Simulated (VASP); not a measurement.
Write the native input for VASP 6.6.1 that does the following.

* Task: single point
* Functional: PBE
* Potentials or basis: VASP PAW PBE potentials, release 64 (Hf_pv, B, C)
* Cutoff: 600 eV
* k mesh: 5 × 5 × 2
* Occupations: gaussian, width 0.2 eV
* Spin: no spin polarisation
* Dipole correction: no
* Further INCAR settings: ALGO = Normal; EDIFF = 1e-06; NBANDS = 26

The structure of HfB5C2 lies in POSCAR:

```
HfB5C2
1.0
    3.9839701855      0.0000000000      0.0000000000
    0.0000000000      3.9839701855      0.0000000000
    0.0000000000      0.0000000000      5.4136336811
Hf B C
1 5 2
Direct
    0.0000000000      0.0000000000      0.7688733562
    0.3061065109      0.0000000000      0.1708614920
    0.6938934891      0.0000000000      0.1708614920
    0.0000000000      0.3061065109      0.1708614920
    0.0000000000      0.6938934891      0.1708614920
    0.5000000000      0.5000000000      0.4098283011
    0.0000000000      0.0000000000      0.3548908127
    0.5000000000      0.5000000000      0.6773077821
```

The cell was generated, and may not be a known phase.

One way to write it, as run:

INCAR

```
SYSTEM = HfB5C2
  ALGO = Normal
  EDIFF = 1E-6
  ENCUT = 600
  GGA = PE
  GGA_COMPAT = .False.
  ISIF = 2
  ISMEAR = 0
  LASPH = .True.
  LCHARG = .True.
  LELF = .True.
  LREAL = .False.
  LVHAR = .True.
  LWAVE = .False.
  NBANDS = 26
  NELM = 120
  PREC = Accurate
  SIGMA = 0.2
```

KPOINTS

```
k-points
0
Gamma
  5 5 2
  0 0 0
```

Potentials or basis: VASP PAW PBE potentials, release 64 (Hf_pv, B, C).

Command:

```bash
$ cat potpaw_PBE.64/Hf_pv/POTCAR potpaw_PBE.64/B/POTCAR potpaw_PBE.64/C/POTCAR > POTCAR
$ mpirun -np 1 vasp_std > vasp.out
```

Results of the run:

```yaml
Pressure: -0.1 GPa
Largest_force: 0.078 eV/Å
Band_gap_on_the_k_mesh: zero (an odd number of electrons rules out a gap without spin polarisation)
```

Caveat: the k points lie up to 0.58 Å⁻¹ apart, too coarse for converged energies and pressures of a metal; spin-orbit coupling is left out, which moves the levels of the heavy elements; an odd number of electrons without spin polarisation forces a metal; a magnetic or distorted state may lie lower.

Wall time 69 s on 1 thread of Intel Xeon 8481C, on a shared host, peak memory 0.22 GiB.
